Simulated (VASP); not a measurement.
# GaAs (P1) in VASP: single point with r2SCAN

Aim: the single point of GaAs with r2SCAN.

Program: VASP 6.6.1. These are calculated values, not measurements. Logs are shortened: lines on timing, memory, paths and dates and some standing lists are left out, and cuts for length are marked.

**1. The cell of the first run**

The typed cell holds 16 atoms: a = 8.132 Å, b = 8.132 Å, c = 8.132 Å, α = 60.00°, β = 60.00°, γ = 60.00°.

**2. Single point, r2SCAN**

The input, POSCAR:

```
GaAs
1.0
    0.0000000000      5.7501820000      5.7501820000
    5.7501820000      0.0000000000      5.7501820000
    5.7501820000      5.7501820000      0.0000000000
Ga As
8 8
Direct
    0.0115010000     -0.0032600000      0.0019420000
   -0.0020400000     -0.0036960000      0.4947140000
   -0.0044600000      0.5020760000     -0.0026930000
   -0.0036560000      0.5013200000      0.5011310000
    0.4924380000      0.0071000000     -0.0062250000
    0.4987870000      0.0023750000      0.4821210000
    0.5068900000      0.4945560000     -0.0010480000
    0.4915970000      0.5110050000      0.5028330000
    0.1257210000      0.1291080000      0.1181030000
    0.1208490000      0.1224790000      0.6235890000
    0.1092700000      0.6308570000      0.1230720000
    0.1252600000      0.6207970000      0.6259420000
    0.6239840000      0.1250940000      0.1260770000
    0.6238500000      0.1235760000      0.6222280000
    0.6143410000      0.6257030000      0.1163420000
    0.6243090000      0.6251960000      0.6172070000
```

The input, INCAR.step1:

```
SYSTEM = GaAs
PREC = Accurate
ENCUT = 550
ISMEAR = -1
SIGMA = 0.1
LREAL = .False.
LASPH = .True.
NELM = 120
NBANDS = 86
GGA = PE
ALGO = Normal
EDIFF = 1E-5
LWAVE = .True.
LCHARG = .False.
GGA_COMPAT = .False.
```

The input, INCAR.step2:

```
SYSTEM = GaAs
PREC = Accurate
ENCUT = 550
EDIFF = 1E-6
ISMEAR = -1
SIGMA = 0.1
LREAL = .False.
LASPH = .True.
NELM = 120
ALGO = Normal
ISIF = 2
LWAVE = .False.
LCHARG = .True.
METAGGA = R2SCAN
LMIXTAU = .True.
LELF = .True.
LVHAR = .True.
NBANDS = 86
ISTART = 1
GGA_COMPAT = .False.
```

The input, KPOINTS:

```
regular mesh
0
Gamma
  3 3 3
  0 0 0
```

Potentials or basis: VASP PAW PBE potentials, release 64 (Ga_d, As).

The run is started by

```sh
$ cat potpaw_PBE.64/Ga_d/POTCAR potpaw_PBE.64/As/POTCAR > POTCAR
$ cp INCAR.step1 INCAR
$ mpirun -np 1 vasp_std > vasp.out
$ cp INCAR.step2 INCAR
$ mpirun -np 1 vasp_std > vasp.out
```

OUTCAR:

```text
SYSTEM = GaAs
   PREC = Accurate
   ENCUT = 550
   EDIFF = 1E-6
   ISMEAR = -1
   LREAL = .False.
   LASPH = .True.
   NELM = 120
   ISIF = 2
   METAGGA = R2SCAN
   ISTART = 1

 ion  position               nearest neighbor table
   1  0.012  0.997  0.002-   9 2.41  11 2.44  10 2.52  13 2.57
   2  0.998  0.996  0.495-  14 2.48  12 2.49   9 2.50  10 2.51
   3  0.996  0.502  0.997-  11 2.45  12 2.47   9 2.48  15 2.53
   4  0.996  0.501  0.501-  16 2.47  12 2.48  11 2.51  10 2.52
   5  0.492  0.007  0.994-   9 2.43  14 2.47  15 2.53  13 2.54
   6  0.499  0.002  0.482-  13 2.37  16 2.51  10 2.51  14 2.57
[... 8 lines left out ...]
  15  0.614  0.626  0.116-   7 2.37   3 2.53   5 2.53   8 2.57
  16  0.624  0.625  0.617-   8 2.40   4 2.47   6 2.51   7 2.54

  LATTYP: Found a face centered cubic cell.
 ALAT       =    11.5003640000

  Lattice vectors:

 A1 = (   0.0000000000,   5.7501820000,   5.7501820000)
 A2 = (   5.7501820000,   0.0000000000,   5.7501820000)
 A3 = (   5.7501820000,   5.7501820000,   0.0000000000)

Analysis of symmetry for initial positions (statically):
=====================================================================
 Subroutine PRICEL returns:
 Original cell was already a primitive cell.

 Routine SETGRP: Setting up the symmetry group for a
 face centered cubic supercell.

 Subroutine GETGRP returns: Found  1 space group operations
 (whereof  1 operations were pure point group operations)
 out of a pool of 48 trial point group operations.

The static configuration has the point symmetry C_1 .

Analysis of symmetry for dynamics (positions and initial velocities):
=====================================================================
 Subroutine PRICEL returns:
 Original cell was already a primitive cell.

 Routine SETGRP: Setting up the symmetry group for a
 face centered cubic supercell.

 Subroutine GETGRP returns: Found  1 space group operations
 (whereof  1 operations were pure point group operations)
 out of a pool of 48 trial point group operations.

The dynamic configuration has the point symmetry C_1 .

 Subroutine INISYM returns: Found  1 space group operations
 (whereof  1 operations are pure point group operations),
 and found     1 'primitive' translations

----------------------------------------------------------------------------------------

                                     Primitive cell

  volume of cell :     380.2549

  direct lattice vectors                    reciprocal lattice vectors
     0.000000000  5.750182000  5.750182000    -0.086953769  0.086953769  0.086953769
     5.750182000  0.000000000  5.750182000     0.086953769 -0.086953769  0.086953769
     5.750182000  5.750182000  0.000000000     0.086953769  0.086953769 -0.086953769

  length of vectors
     8.131985371  8.131985371  8.131985371     0.150608347  0.150608347  0.150608347

  position of ions in fractional coordinates (direct lattice)
     0.011501000  0.996740000  0.001942000
     0.997960000  0.996304000  0.494714000
     0.995540000  0.502076000  0.997307000
     0.996344000  0.501320000  0.501131000
     0.492438000  0.007100000  0.993775000
     0.498787000  0.002375000  0.482121000
[... 8 lines left out ...]
     0.614341000  0.625703000  0.116342000
     0.624309000  0.625196000  0.617207000

  ion indices of the primitive-cell ions
   primitive index   ion index
                 1           1
                 2           2
                 3           3
                 4           4
                 5           5
                 6           6
[... 8 lines left out ...]
                15          15
                16          16

----------------------------------------------------------------------------------------

 KPOINTS: regular mesh

Automatic generation of k-mesh.
 Grid dimensions read from file:
 generate k-points for:    3    3    3

 Generating k-lattice:

  Cartesian coordinates                     Fractional coordinates (reciprocal lattice)
    -0.028984590  0.028984590  0.028984590     0.333333333  0.000000000  0.000000000
     0.028984590 -0.028984590  0.028984590     0.000000000  0.333333333  0.000000000
     0.028984590  0.028984590 -0.028984590     0.000000000  0.000000000  0.333333333

  Length of vectors
     0.050202782  0.050202782  0.050202782

  Shift w.r.t. Gamma in fractional coordinates (k-lattice)
     0.000000000  0.000000000  0.000000000

 Subroutine IBZKPT returns following result:
 ===========================================

 Found     14 irreducible k-points:

 Following reciprocal coordinates:
            Coordinates               Weight
  0.000000  0.000000  0.000000      1.000000
  0.333333  0.000000  0.000000      2.000000
  0.000000  0.333333  0.000000      2.000000
  0.000000  0.000000  0.333333      2.000000
  0.333333  0.333333  0.333333      2.000000
  0.333333  0.333333  0.000000      2.000000
  0.000000  0.333333  0.333333      2.000000
  0.333333  0.000000  0.333333      2.000000
 -0.333333  0.333333  0.000000      2.000000
  0.000000 -0.333333  0.333333      2.000000
  0.333333  0.000000 -0.333333      2.000000
  0.333333  0.333333 -0.333333      2.000000
 -0.333333  0.333333 -0.333333      2.000000
  0.333333 -0.333333 -0.333333      2.000000
   k-points           NKPTS =     14   k-points in BZ     NKDIM =     14   number of bands    NBANDS=     86
   number of dos      NEDOS =    301   number of ions     NIONS =     16
   total plane-waves  NPLWV = 262144
   dimension x,y,z NGX =    64 NGY =   64 NGZ =   64
   dimension x,y,z NGXF=   128 NGYF=  128 NGZF=  128
   ions per type =               8   8
   NGX,Y,Z   is equivalent  to a cutoff of  13.08, 13.08, 13.08 a.u.
   NGXF,Y,Z  is equivalent  to a cutoff of  26.17, 26.17, 26.17 a.u.
 SYSTEM =  GaAs
   PREC   = accura    normal or accurate (medium, high low for compatibility)
   ISTART =      1    job   : 0-new  1-cont  2-samecut
   ICHARG =      0    charge: 1-file 2-atom 10-const
   ISPIN  =      1    spin polarized calculation?
   LNONCOLLINEAR =      F non collinear calculations
   LSORBIT =      F    spin-orbit coupling
   LASPH  =      T    aspherical Exc in radial PAW
   ENCUT  =  550.0 eV  40.42 Ry    6.36 a.u.  15.55 15.55 15.55*2*pi/ulx,y,z
   NELM   =    120;   NELMIN=  2; NELMDL=  0     # of ELM steps
   EDIFF  = 0.1E-05   stopping-criterion for ELM
   LREAL  =      F    real-space projection
   EDIFFG = 0.1E-04   stopping-criterion for IOM
   NSW    =      0    number of steps for IOM
   IBRION =     -1    ionic relax: 0-MD 1-quasi-New 2-CG
   NFREE  =      0    steps in history (QN), initial steepest desc. (CG)
   ISIF   =      2    stress and relaxation
   ISYM   =      2    0-nonsym 1-usesym 2-fastsym
   POTIM  = 0.5000    time-step for ionic-motion
   TEBEG  =    0.0;   TEEND  =   0.0 temperature during run
   PSTRESS=    0.0 pullay stress
   NELECT =     144.0000    total number of electrons
   NUPDOWN=      -1.0000    fix difference up-down
   EMIN   =  10.00;   EMAX   =-10.00  energy-range for DOS
   EFERMI =   0.00;   METHOD = LEGACY
   ISMEAR =    -1;   SIGMA  =   0.10  broadening in eV -4-tet -1-fermi 0-gaus
   EFERMI_NEDOS =   21; number of points for ismear=-14 and -15
   IALGO  =     38    algorithm
   IMIX   =      4    mixing-type and parameters
     AMIX     =   0.40;   BMIX     =  1.00
     AMIX_MAG =   1.60;   BMIX_MAG =  1.00
  volume/ion in A,a.u.               =      23.77       160.38
  Fermi-wavevector in a.u.,A,eV,Ry     =   1.184415  2.238221 19.086797  1.402840
  Thomas-Fermi vector in A             =   2.320630
   LORBIT       =      0    0 simple, 1 ext, 2 COOP (PROOUT), +10 PAW based schemes
   METAGGA = R2SCAN    functional components
   LHFCALC =     F    Hartree Fock is set to
   AEXX    =    0.0000 exact exchange contribution
   IVDW    =     0    specifies the selected vdW correction
   LEPSILON=     F    determine dielectric tensor
   LRPA    =     F    only Hartree local field effects (RPA)
 non-spin polarized calculation
  energy-cutoff  :      550.00
  volume of cell :      380.25
 maximum number of plane-waves:     11150
 NGX is ok and might be reduce to    64
   NGX = 31   NGY = 31   NGZ = 31

 number of electron     144.0000004 magnetization

 Free energy of the ion-electron system (eV)
  ---------------------------------------------------
  ext. energy  EPLUGINS =         0.00000000
  ---------------------------------------------------
  free energy    TOTEN  =      -215.74853285 eV

  energy without entropy =     -215.74138936  energy(sigma->0) =     -215.74496110

 E-fermi :   3.6017     XC(G=0): -10.0107

 val. band max:        3.3214994367   @ k =   0.0000   0.0000   0.0000
 cond. band min:       3.8007702273   @ k =   0.0000   0.0000   0.0000
 fundamental gap:      0.4792707906
 Fermi energy:         3.6017118614

 k-point     1 :       0.0000    0.0000    0.0000
  band No.  band energies     occupation
      1     -12.1115      2.00000
      2     -12.0945      2.00000
      3     -12.0831      2.00000
      4     -12.0533      2.00000
      5     -12.0456      2.00000
      6     -12.0310      2.00000
[... 76 lines left out ...]
     83       5.2861      0.00000
     84       7.1510      0.00000

 k-point     2 :       0.3333    0.0000    0.0000
  band No.  band energies     occupation
      1     -12.1071      2.00000
      2     -12.0907      2.00000
      3     -12.0745      2.00000
      4     -12.0524      2.00000
      5     -12.0448      2.00000
      6     -12.0310      2.00000
[... 1033 lines left out ...]
     83       7.3367      0.00000
     84       7.3799      0.00000

 k-point    14 :       0.3333   -0.3333   -0.3333
  band No.  band energies     occupation
      1     -12.1036      2.00000
      2     -12.0861      2.00000
      3     -12.0702      2.00000
      4     -12.0495      2.00000
      5     -12.0440      2.00000
      6     -12.0308      2.00000
[... 76 lines left out ...]
     83       7.3294      0.00000
     84       7.4906      0.00000
 [bands above 84 left out]

------------------------ aborting loop because EDIFF is reached ----------------------------------------

  FORCE on cell =-STRESS in cart. coord.  units (eV):
  Direction    XX          YY          ZZ          XY          YZ          ZX
  --------------------------------------------------------------------------------------
  -------------------------------------------------------------------------------------
  Total       -5.9165877     -6.1171303     -5.6242977      1.1342326      0.5171588      0.6868669
  in kB      -24.9291297    -25.7741021    -23.6975862      4.7790101      2.1790127      2.8940657
  external PRESSURE =     -24.8002727 kB  Pullay stress =       0.0000000 kB

 VOLUME and BASIS-vectors are now :
 -----------------------------------------------------------------------------
  energy-cutoff  :      550.00
  volume of cell :      380.25
      direct lattice vectors                 reciprocal lattice vectors
     0.000000000  5.750182000  5.750182000    -0.086953769  0.086953769  0.086953769
     5.750182000  0.000000000  5.750182000     0.086953769 -0.086953769  0.086953769
     5.750182000  5.750182000  0.000000000     0.086953769  0.086953769 -0.086953769

 POSITION                                       TOTAL-FORCE (eV/Angst)
 -----------------------------------------------------------------------------------
      5.74260      0.07730      5.79757        -0.177846     -0.885138     -0.358484
      8.57362      8.58315     11.46738         0.306123      0.119275      0.032709
      8.62173     11.45923      8.61156         0.235581     -0.332857     -0.255406
      5.76428      8.61075      8.61184        -0.452165     -0.066979     -0.072239
      5.75521      8.54600      2.87243        -0.366782      0.468622      0.200930
      2.78594      5.64040      2.88177         0.923551      0.713427     -0.422230
[... 8 lines left out ...]
      4.26689      4.20156      7.13048         0.824715      0.819354      0.620464
      7.14404      7.13894      7.18488         0.597223      0.350790      0.158232
 -----------------------------------------------------------------------------------
    total drift:                               -0.010580      0.010671     -0.001839

  FREE ENERGIE OF THE ION-ELECTRON SYSTEM (eV)
  ---------------------------------------------------
  free  energy   TOTEN  =      -215.7485328464 eV

  energy  without entropy=     -215.7413893612  energy(sigma->0) =     -215.74496110
```

Run time: 49 min. Hardware: 1 thread of Intel Xeon Platinum 8259CL at 2.50GHz (Skylake/Cascade Lake), shared host; peak memory 0.83 GiB.

Results:

```yaml
Free_energy: -215.7485 eV
Pressure: -2.5 GPa
Largest_force: 1.318 eV/Å
Band_gap_on_the_k_mesh: 0.48 eV
```

Forces on the atoms (eV/Å):
```
Ga  -0.178 -0.885 -0.358
Ga   0.306  0.119  0.033
Ga   0.236 -0.333 -0.255
Ga  -0.452 -0.067 -0.072
Ga  -0.367  0.469  0.201
Ga   0.924  0.713 -0.422
Ga  -0.054 -1.088 -0.640
Ga  -1.178 -0.029 -0.235
As   0.430  0.227 -0.101
As  -0.010  0.027  0.159
As  -0.323  0.972  0.363
As   0.160 -0.380 -0.003
As  -0.898 -0.384  0.447
As  -0.018 -0.532  0.106
As   0.825  0.819  0.620
As   0.597  0.351  0.158
```

Caveat: semilocal functionals underestimate gaps, and a narrow one can read as zero; the PAW data sets were made with another functional, which shifts forces and pressure a little.
